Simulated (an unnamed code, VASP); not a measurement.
# Hf2ZrS6 in VASP and in the unnamed code

```
Zr Hf S
1.0
     3.66501    0.00000    0.00000
    -1.83251    3.17399    0.00000
     0.00000    0.00000   19.71472
Zr Hf S
1 2 6
Direct
  0.00000 0.00000 0.50000
  0.00000 0.00000 0.83292
  0.00000 0.00000 0.16708
  0.66667 0.33333 0.09408
  0.66667 0.33333 0.42610
  0.66667 0.33333 0.75992
  0.33333 0.66667 0.90592
  0.33333 0.66667 0.24008
  0.33333 0.66667 0.57390
```

Alike in both runs: functional PBE; k mesh 6 × 6 × 1; occupations gaussian, width 0.1 eV; no spin polarisation.

The unnamed code relaxed the structure, and its values are those at the end. VASP's run is a single point on that final structure, the one shown.

|  | VASP | unnamed code |
| --- | --- | --- |
| version | VASP 6.6.1 | unnamed code |
| potentials or method | VASP PAW PBE potentials, release 64 (Zr_sv, Hf_pv, S) | scalar-relativistic, plane waves, PAW |
| plane-wave cutoff (eV) | 520 | 420 |
| valence electrons in the cell | 68 | 100 |

|  | VASP | unnamed code | unnamed code less VASP |
| --- | --- | --- | --- |
| gap on the k mesh at the Fermi level (eV) | 1.12 | 1.12 | -0.002 |
| least direct gap on the mesh (eV) | 1.68 | 1.67 | -0.009 |
| pressure (GPa) | -0.3 | 0.1 | +0.36 |
| rms of the force components (eV/Å) | 0.025 | 0.001 | -0.0236 |

VASP's potentials hold 68 valence electrons a cell and the unnamed code's 100, so a difference there can come from the potentials and not from the codes.

Spin-orbit coupling is off throughout.

Cost of the runs:

- unnamed code: 40 s of wall time on 1 thread of an Arm Neoverse V2, started by `dft run input.yaml --threads 1 --pin off --max-ram 2560MiB --backend cpu --events-out ev --progress --plain --runs-dir out`.

Each run was timed once on a host shared with other jobs, which can slow it. The unnamed code's time covers its whole relaxation, of 7 steps. The unnamed code was a development build. These times show the scale of the cost.
